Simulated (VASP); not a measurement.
# Fe (Fm-3m) in VASP: further runs

Fe is run at these levels: PBE; tasks: single point.

All numbers are computed with VASP 6.6.1; they aren't measurements. Logs are shortened: lines on timing, memory, paths and dates and some standing lists are left out, and cuts for length are marked.

## Step 1: The cell of the first run

It takes space group Fm-3m (No. 225, cubic). The conventional cell has a = 3.490 Å, b = 3.490 Å, c = 3.490 Å, α = 90.00°, β = 90.00°, γ = 90.00°. Fe (site symmetry m-3m) has 12 Fe at 2.47 Å within 3.3 Å.

This isn't the form of Fe at room conditions, which is bcc.

## Step 2: Single point, PBE

File INCAR:

```
SYSTEM = Fe
  PREC = Accurate
  ENCUT = 600
  EDIFF = 1E-6
  ISMEAR = -1
  SIGMA = 0.1
  LREAL = .FALSE.
  LASPH = .TRUE.
  NELM = 120
  ALGO = Normal
  ISIF = 2
  LWAVE = .FALSE.
  LCHARG = .FALSE.
  GGA = PE
  ISYM = 0
  NBANDS = 15
  GGA_COMPAT = .FALSE.
```

File KPOINTS:

```
Automatic mesh
0
G
  13 13 7
  0 0 0
```

File POSCAR:

```
Fe
1.0
    0.0000000000      1.7450000000      1.7450000000
    1.7450000000      0.0000000000      1.7450000000
    3.4900000000      3.4900000000      0.0000000000
Fe
2
Direct
    0.0000000000      0.0000000000      0.0000000000
    0.0000000000      0.0000000000      0.5000000000
```

Potentials or basis: VASP PAW PBE potentials, release 64 (Fe).

Run with:

```bash
$ cat potpaw_PBE.64/Fe/POTCAR > POTCAR
$ mpirun -np 1 vasp_std > vasp.out
```

OUTCAR:

```text
SYSTEM = Fe
   PREC = Accurate
   ENCUT = 600
   EDIFF = 1E-6
   ISMEAR = -1
   LREAL = .FALSE.
   LASPH = .TRUE.
   NELM = 120
   ISIF = 2
   GGA = PE
   ISYM = 0

 ion  position               nearest neighbor table
   1  0.000  0.000  0.000-   2 2.47   2 2.47   2 2.47   2 2.47   2 2.47   2 2.47
   2  0.000  0.000  0.500-   1 2.47   1 2.47   1 2.47   1 2.47   1 2.47   1 2.47

IMPORTANT INFORMATION: All symmetrisations will be switched off!
NOSYMM: (Re-)initialisation of all symmetry stuff for point group C_1.

----------------------------------------------------------------------------------------

                                     Primitive cell

  volume of cell :      21.2543

  direct lattice vectors                    reciprocal lattice vectors
     0.000000000  1.745000000  1.745000000    -0.286532951  0.286532951  0.286532951
     1.745000000  0.000000000  1.745000000     0.286532951 -0.286532951  0.286532951
     3.490000000  3.490000000  0.000000000     0.143266476  0.143266476 -0.143266476

  length of vectors
     2.467802666  2.467802666  4.935605333     0.496289630  0.496289630  0.248144815

  position of ions in fractional coordinates (direct lattice)
     0.000000000  0.000000000  0.000000000
     0.000000000  0.000000000  0.500000000

  ion indices of the primitive-cell ions
   primitive index   ion index
                 1           1
                 2           2

----------------------------------------------------------------------------------------

 KPOINTS: Automatic mesh

Automatic generation of k-mesh.
 Grid dimensions read from file:
 generate k-points for:   13   13    7

 Generating k-lattice:

  Cartesian coordinates                     Fractional coordinates (reciprocal lattice)
    -0.022040996  0.022040996  0.022040996     0.076923077  0.000000000  0.000000000
     0.022040996 -0.022040996  0.022040996     0.000000000  0.076923077  0.000000000
     0.020466639  0.020466639 -0.020466639     0.000000000  0.000000000  0.142857143

  Length of vectors
     0.038176125  0.038176125  0.035449259

  Shift w.r.t. Gamma in fractional coordinates (k-lattice)
     0.000000000  0.000000000  0.000000000

 -----------------------------------------------------------------------------
|                                                                             |
|           W    W    AA    RRRRR   N    N  II  N    N   GGGG   !!!           |
|           W    W   A  A   R    R  NN   N  II  NN   N  G    G  !!!           |
|           W    W  A    A  R    R  N N  N  II  N N  N  G       !!!           |
|           W WW W  AAAAAA  RRRRR   N  N N  II  N  N N  G  GGG   !            |
|           WW  WW  A    A  R   R   N   NN  II  N   NN  G    G                |
|           W    W  A    A  R    R  N    N  II  N    N   GGGG   !!!           |
|                                                                             |
|     Your reciprocal lattice and k-lattice belong to different lattice       |
|     classes:                                                                |
|                                                                             |
|        The reciprocal lattice is rhombohedral (trigonal),                   |
|        whereas your k-lattice is base-centered monoclinic.                  |
|                                                                             |
|     Results are often still useful ...                                      |
|                                                                             |
 -----------------------------------------------------------------------------

 WARNING: IBZKPT: internal override: KBLOWUP is changed to .FALSE.
      ... skipping the blow-up phase ...

 Subroutine IBZKPT returns following result:
 ===========================================

 Found    592 irreducible k-points:

 Following reciprocal coordinates:
            Coordinates               Weight
  0.000000  0.000000  0.000000      1.000000
  0.076923  0.000000  0.000000      2.000000
  0.153846  0.000000  0.000000      2.000000
  0.230769  0.000000  0.000000      2.000000
  0.307692  0.000000  0.000000      2.000000
  0.384615  0.000000  0.000000      2.000000
[... 16 lines left out ...]
  0.153846  0.153846  0.000000      2.000000
  0.230769  0.153846  0.000000      2.000000
 [... further k-points ...]
   k-points           NKPTS =    592   k-points in BZ     NKDIM =    592   number of bands    NBANDS=     15
   number of dos      NEDOS =    301   number of ions     NIONS =      2
   total plane-waves  NPLWV =  16000
   dimension x,y,z NGX =    20 NGY =   20 NGZ =   40
   dimension x,y,z NGXF=    40 NGYF=   40 NGZF=   80
   ions per type =               2
   NGX,Y,Z   is equivalent  to a cutoff of  13.47, 13.47, 13.47 a.u.
   NGXF,Y,Z  is equivalent  to a cutoff of  26.95, 26.95, 26.95 a.u.
 SYSTEM =  Fe
   PREC   = accura    normal or accurate (medium, high low for compatibility)
   ISTART =      0    job   : 0-new  1-cont  2-samecut
   ICHARG =      2    charge: 1-file 2-atom 10-const
   ISPIN  =      1    spin polarized calculation?
   LNONCOLLINEAR =      F non collinear calculations
   LSORBIT =      F    spin-orbit coupling
   LASPH  =      T    aspherical Exc in radial PAW
   ENCUT  =  600.0 eV  44.10 Ry    6.64 a.u.   4.93  4.93  9.86*2*pi/ulx,y,z
   NELM   =    120;   NELMIN=  2; NELMDL= -5     # of ELM steps
   EDIFF  = 0.1E-05   stopping-criterion for ELM
   LREAL  =      F    real-space projection
   EDIFFG = 0.1E-04   stopping-criterion for IOM
   NSW    =      0    number of steps for IOM
   IBRION =     -1    ionic relax: 0-MD 1-quasi-New 2-CG
   NFREE  =      0    steps in history (QN), initial steepest desc. (CG)
   ISIF   =      2    stress and relaxation
   ISYM   =      0    0-nonsym 1-usesym 2-fastsym
   POTIM  = 0.5000    time-step for ionic-motion
   TEBEG  =    0.0;   TEEND  =   0.0 temperature during run
   PSTRESS=    0.0 pullay stress
   NELECT =      16.0000    total number of electrons
   NUPDOWN=      -1.0000    fix difference up-down
   EMIN   =  10.00;   EMAX   =-10.00  energy-range for DOS
   EFERMI =   0.00;   METHOD = LEGACY
   ISMEAR =    -1;   SIGMA  =   0.10  broadening in eV -4-tet -1-fermi 0-gaus
   EFERMI_NEDOS =   21; number of points for ismear=-14 and -15
   IALGO  =     38    algorithm
   IMIX   =      4    mixing-type and parameters
     AMIX     =   0.40;   BMIX     =  1.00
     AMIX_MAG =   1.60;   BMIX_MAG =  1.00
  volume/ion in A,a.u.               =      10.63        71.72
  Fermi-wavevector in a.u.,A,eV,Ry     =   1.489245  2.814264 30.175678  2.217850
  Thomas-Fermi vector in A             =   2.602178
   LORBIT       =      0    0 simple, 1 ext, 2 COOP (PROOUT), +10 PAW based schemes
   GGA     = PE    functional components
   LHFCALC =     F    Hartree Fock is set to
   AEXX    =    0.0000 exact exchange contribution
   IVDW    =     0    specifies the selected vdW correction
   LEPSILON=     F    determine dielectric tensor
   LRPA    =     F    only Hartree local field effects (RPA)
 non-spin polarized calculation
  energy-cutoff  :      600.00
  volume of cell :       21.25
 maximum number of plane-waves:       725
   NGX =  9   NGY =  9   NGZ = 19

 number of electron      16.0000005 magnetization

 Free energy of the ion-electron system (eV)
  ---------------------------------------------------
  ext. energy  EPLUGINS =         0.00000000
  ---------------------------------------------------
  free energy    TOTEN  =       -16.18322023 eV

  energy without entropy =      -16.05774289  energy(sigma->0) =      -16.12048156

 E-fermi :   6.3973     XC(G=0): -13.5478

 val. band max:        6.3947025056   @ k =  -0.1538  -0.1538   0.2857
 cond. band min:       6.3987980732   @ k =  -0.3846   0.4615   0.4286
 fundamental gap:      0.0040955676
 Fermi energy:         6.3972605208

 k-point     1 :       0.0000    0.0000    0.0000
  band No.  band energies     occupation
      1      -2.2322      2.00000
      2       1.7593      2.00000
      3       4.7621      2.00000
      4       4.7626      2.00000
      5       4.8496      2.00000
      6       4.8507      2.00000
      7       4.8518      2.00000
      8       6.3176      1.37831
      9       6.3182      1.37596
     10       6.5884      0.25774
     11       7.3278      0.00018
     12       7.3290      0.00018
     13      14.3580      0.00000
     14      27.9835      0.00000
     15      29.3946      0.00000

 k-point     2 :       0.0769    0.0000    0.0000
  band No.  band energies     occupation
      1      -1.9881      2.00000
      2       1.9084      2.00000
      3       4.6022      2.00000
      4       4.7624      2.00000
      5       4.8869      2.00000
      6       4.9187      2.00000
      7       4.9198      2.00000
      8       5.7634      1.99647
      9       6.2859      1.50573
     10       6.2865      1.50323
     11       7.3367      0.00017
     12       8.2380      0.00000
     13      14.5188      0.00000
     14      27.3892      0.00000
     15      29.0375      0.00000

 k-point     3 :       0.1538    0.0000    0.0000
  band No.  band energies     occupation
      1      -1.2857      2.00000
      2       2.2879      2.00000
      3       4.1190      2.00000
      4       4.5491      2.00000
      5       4.9658      2.00000
      6       5.0659      2.00000
      7       5.0665      2.00000
      8       5.2448      1.99998
      9       6.2492      1.62940
     10       6.2503      1.62592
     11       7.3595      0.00013
     12       9.3150      0.00000
     13      15.0760      0.00000
     14      25.4999      0.00000
     15      26.7290      0.00000

 k-point     4 :       0.2308    0.0000    0.0000
  band No.  band energies     occupation
      1      -0.2376      2.00000
      2       2.5797      2.00000
      3       3.4716      2.00000
      4       4.3618      2.00000
      5       4.7550      2.00000
      6       5.1241      1.99999
      7       5.1243      1.99999
      8       5.7842      1.99566
      9       6.3714      1.12882
     10       6.3732      1.11956
     11       7.3934      0.00009
     12      10.0571      0.00000
     13      16.1827      0.00000
     14      23.0206      0.00000
     15      23.2146      0.00000
[... 307 lines left out ...]
 k-point    22 :       0.0769    0.1538    0.0000
  band No.  band energies     occupation
      1      -1.3588      2.00000
      2       2.1397      2.00000
      3       4.3440      2.00000
      4       4.4930      2.00000
      5       4.9289      2.00000
      6       5.1088      1.99999
      7       5.1187      1.99999
      8       5.1668      1.99999
      9       6.0363      1.94728
     10       6.4165      0.90425
     11       7.1466      0.00111
     12       8.7218      0.00000
     13      15.7276      0.00000
     14      25.9797      0.00000
     15      27.8874      0.00000

 k-point    23 :       0.1538    0.1538    0.0000
  band No.  band energies     occupation
      1      -0.9822      2.00000
      2       2.2353      2.00000
      3       4.2675      2.00000
      4       4.3544      2.00000
      5       4.6384      2.00000
      6       5.2336      1.99998
      7       5.3060      1.99996
      8       5.3079      1.99996
      9       5.7980      1.99502
     10       6.5224      0.44487
     11       6.7718      0.04618
     12       8.8174      0.00000
     13      16.6860      0.00000
     14      24.4425      0.00000
     15      28.6067      0.00000

 k-point    24 :       0.2308    0.1538    0.0000
  band No.  band energies     occupation
      1      -0.2101      2.00000
      2       2.5041      2.00000
      3       3.9701      2.00000
      4       4.0049      2.00000
      5       4.2957      2.00000
      6       5.3060      1.99996
      7       5.5034      1.99974
      8       5.6080      1.99925
      9       5.8810      1.98861
     10       6.6478      0.15090
     11       6.6670      0.12621
     12       9.0410      0.00000
     13      17.9781      0.00000
     14      22.8361      0.00000
     15      26.1595      0.00000

 [... further k-points ...]

------------------------ aborting loop because EDIFF is reached ----------------------------------------

  FORCE on cell =-STRESS in cart. coord.  units (eV):
  Direction    XX          YY          ZZ          XY          YZ          ZX
  --------------------------------------------------------------------------------------
  -------------------------------------------------------------------------------------
  Total       -1.2363917     -1.2363995     -1.2210237     -0.0027000      0.0101818      0.0101802
  in kB      -93.2009613    -93.2015457    -92.0425004     -0.2035283      0.7675215      0.7673984
  external PRESSURE =     -92.8150025 kB  Pullay stress =       0.0000000 kB

 VOLUME and BASIS-vectors are now :
 -----------------------------------------------------------------------------
  energy-cutoff  :      600.00
  volume of cell :       21.25
      direct lattice vectors                 reciprocal lattice vectors
     0.000000000  1.745000000  1.745000000    -0.286532951  0.286532951  0.286532951
     1.745000000  0.000000000  1.745000000     0.286532951 -0.286532951  0.286532951
     3.490000000  3.490000000  0.000000000     0.143266476  0.143266476 -0.143266476

 POSITION                                       TOTAL-FORCE (eV/Angst)
 -----------------------------------------------------------------------------------
      0.00000      0.00000      0.00000        -0.000000     -0.000000      0.000001
      1.74500      1.74500      0.00000         0.000000      0.000000     -0.000001
 -----------------------------------------------------------------------------------
    total drift:                               -0.000000     -0.000001      0.000000

  FREE ENERGIE OF THE ION-ELECTRON SYSTEM (eV)
  ---------------------------------------------------
  free  energy   TOTEN  =       -16.1832202335 eV

  energy  without entropy=      -16.0577428944  energy(sigma->0) =      -16.12048156
```

Wall time 4.9 min (1 thread of Intel Xeon 8259CL, shared host); peak memory 0.31 GiB.

What came out:

```
Free energy            : -16.1832 eV
Pressure               : -9.3 GPa
Band gap on the k mesh : zero (bands 8 and 9 overlap by 1.50 eV)
```

Levels at points of the mesh, in eV from the Fermi level:
| k point | band 4 | band 5 | band 6 | band 7 | band 8 | band 9 | band 10 | band 11 | band 12 | band 13 |
| --- | --- | --- | --- | --- | --- | --- | --- | --- | --- | --- |
| (0.00, 0.00, 0.00) | -1.63 | -1.55 | -1.55 | -1.55 | -0.08 | -0.08 | 0.19 | 0.93 | 0.93 | 7.96 |

Caveat: the cell stands under tension; the run has no spin polarisation.

## Step 3: Single point, PBE, collinear spin, ferromagnetic start

File INCAR:

```
SYSTEM = Fe
PREC = Accurate
ENCUT = 520
EDIFF = 1E-6
ISMEAR = -1
SIGMA = 0.1
LREAL = .FALSE.
LASPH = .TRUE.
NELM = 150
ALGO = Normal
ISIF = 2
LWAVE = .FALSE.
LCHARG = .FALSE.
ISPIN = 2
MAGMOM = 4 4
LORBIT = 11
LMAXMIX = 4
GGA = PE
ISYM = 0
NBANDS = 19
```

KPOINTS is that of step 2.

POSCAR is that of step 2.

Potentials or basis: VASP PAW PBE potentials, release 64 (Fe).

Run with:

```bash
$ cat potpaw_PBE.64/Fe/POTCAR > POTCAR
$ mpirun -np 1 vasp_std > vasp.out
```

It took 4.6 min on 1 thread of Intel Xeon 6975P-C (Granite Rapids), shared host; peak memory 0.42 GiB.

The run converged. Its results:

| Property | Result |
| --- | --- |
| Free energy | -16.2416 eV |
| Pressure | -1.7 GPa |
| Net moment | 2.06 μB per cell |
| Site moments | Fe +1.02 μB |
| Valence electrons inside the program's atomic spheres | Fe 7.41 |

Levels at points of the mesh, in eV from the Fermi level:
Spin up:
```tsv
k point	band 5	band 6	band 7	band 8	band 9	band 10	band 11	band 12	band 13	band 14
(0.00, 0.00, 0.00)	-1.93	-1.93	-1.93	-0.87	-0.87	0.05	0.36	0.36	7.65	21.55
```
Spin down:
```
           k point  band 5  band 6  band 7  band 8  band 9  band 10
(0.00, 0.00, 0.00)   -1.22   -1.10   -1.10    0.13    0.71     0.71
```
